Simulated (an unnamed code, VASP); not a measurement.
# Two plane-wave programs on Si

The input INCAR:

```
SYSTEM = Si
ALGO     = Normal         ! electronic algorithm
EDIFF    = 1E-7           ! SCF threshold, eV
ENCUT    = 520            ! plane-wave cutoff, eV
GGA      = CA             ! functional
ISIF     = 2              ! what is computed and relaxed
ISMEAR   = 0              ! smearing method
LASPH    = .TRUE.         ! aspherical terms in the spheres
LCHARG   = .FALSE.        ! write CHGCAR
LREAL    = .FALSE.        ! projectors in reciprocal space
LWAVE    = .FALSE.        ! write WAVECAR
NBANDS   = 16             ! bands
NELM     = 100            ! most SCF steps
PREC     = Accurate       ! precision mode
SIGMA    = 0.03           ! smearing width, eV
```

Contents of KPOINTS:

```
k-points
0
G
  12 12 6
  0 0 0
```

File POSCAR:

```
Si
1.0
    3.5775365161      0.0000000000      0.0000000000
   -1.7887682581      3.0982375059      0.0000000000
    0.0000000000      0.0000000000      7.1014099845
Si
4
Direct
    0.3333333333      0.6666666667      0.0487246481
    0.6666666667      0.3333333333      0.5487246481
    0.3333333333      0.6666666667      0.4512753519
    0.6666666667      0.3333333333      0.9512753519
```

Input for the unnamed code:

```yaml
crystal:
  lattice:
    - [3.5775365161, 0.0, 0.0]
    - [-1.7887682581, 3.0982375059, 0.0]
    - [0.0, 0.0, 7.1014099845]
  atoms:
    - { symbol: Si, position: [0.3333333333, 0.6666666667, 0.0487246481] }
    - { symbol: Si, position: [0.6666666667, 0.3333333333, 0.5487246481] }
    - { symbol: Si, position: [0.3333333333, 0.6666666667, 0.4512753519] }
    - { symbol: Si, position: [0.6666666667, 0.3333333333, 0.9512753519] }
basis:
  ecutwfc: 420
kpoints:
  mp_grid: { grid: [12, 12, 6] }
hamiltonian:
  xc: lda
  pseudopotentials: { kind: paw, paw: { folder: soft_1 } }
scf:
  occupations: { method: gaussian, width: 0.03 }
output:
  forces: true
  stress: true
  eigenvalues: true
  write_density: true
  write_potential: true
  elf: true
  volumetric_format: npy
```

Alike in both runs: task single point; functional LDA; k mesh 12 × 12 × 6; occupations gaussian, width 0.03 eV; no spin polarisation.

|  | VASP | unnamed code |
| --- | --- | --- |
| version | VASP 6.6.1 | unnamed code |
| potentials or method | VASP PAW LDA potentials, release 64 (Si), cutoff 520 eV | scalar-relativistic, plane waves, PAW |
| valence electrons in the cell | 16 | 16 |

|  | VASP | unnamed code | unnamed code less VASP |
| --- | --- | --- | --- |
| gap on the k mesh at the Fermi level (eV) | 0.11 | 0.10 | -0.010 |
| least direct gap on the mesh (eV) | 0.11 | 0.10 | -0.010 |
| pressure (GPa) | 11.0 | 10.9 | -0.06 |
| traceless stress, the component that is largest in VASP (GPa) | -22.84 | -22.70 | +0.148 |
| rms of the force components (eV/Å) | 1.257 | 1.256 | -0.0008 |

LDA's correlation is that of Perdew and Zunger in VASP and of Perdew and Wang (1992) in the unnamed code. Atom by atom the forces differ by 0.001 eV/Å (rms over components).

How long it took:

|  | unnamed code | VASP |
| --- | --- | --- |
| wall time | 5.2 s | not given |
| run on | 2 threads | 1 core |
| processor | Arm Neoverse N1 | Intel Xeon Platinum 8488C (Sapphire Rapids) |
| launch command | `dft run input.yaml --threads 2 --pin off --max-ram 4096MiB --backend cpu --events-out ev --progress --plain --runs-dir out` | `mpirun -np 1 vasp_std > vasp.out` |

Each time is that of a single run on a host shared with other jobs, which can slow it. A time includes anything else that the run computed. The unnamed code was a development build.
